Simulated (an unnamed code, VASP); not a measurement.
Br in VASP and in the unnamed code

```
Br
1.0
    -1.42349    1.42349    3.57752
     1.42349   -1.42349    3.57752
     1.42349    1.42349   -3.57752
Br
1
Direct
  0.00000 0.00000 0.00000
```

Alike in both runs: task relaxation of cell and atoms; functional revPBE; k mesh 13 × 13 × 13; occupations fermi-dirac, width 0.05 eV; no spin polarisation.

```csv
,VASP,unnamed code
version,VASP 6.6.1,unnamed code
potentials or method,"VASP PAW PBE potentials, release 64 (Br)",unnamed-code PAW
plane-wave cutoff (eV),600,420
valence electrons in the cell,7,7
```

The unnamed code gave:

| Item | Value |
| --- | --- |
| gap on the k mesh at the Fermi level, each at its own relaxed structure (eV) | none |
| relaxed volume (Å³/atom) | 46.80 |
| relaxed length of the cell vector where the two differ most in proportion (Å) | 5.930 |

Q: Which values does VASP return?

A: gap on the k mesh at the Fermi level, each at its own relaxed structure (eV): none; relaxed volume (Å³/atom): 45.66; relaxed length of the cell vector where the two differ most in proportion (Å): 5.802.

VASP's potentials were made for PBE, not for revPBE. A gap of «none» marks a metal or a gap that the smearing closes.

Noted on VASP's run: the volume moved by over 15 %. Noted on the unnamed code's run: the volume moved by over 15 %; the plane-wave basis is chosen anew once the cell has moved, so the energies of steps on either side of that aren't comparable.

How long it took:

|  | VASP | unnamed code |
| --- | --- | --- |
| wall time | not given | 54 s |
| run on | 1 core | 2 threads |
| processor | Intel Xeon Platinum 8559C (Emerald Rapids) | Arm Neoverse V1 |
| launch command | `mpirun -np 1 vasp_std > vasp.out` | `dft run input.yaml --threads 2 --pin off --max-ram 5632MiB --backend cpu --events-out ev --progress --plain --runs-dir out` |

Each time is that of a single run on a shared host, so it is rough. The unnamed code's time covers its whole relaxation, of 19 steps. The unnamed code was a development build. These times show the scale of the cost.
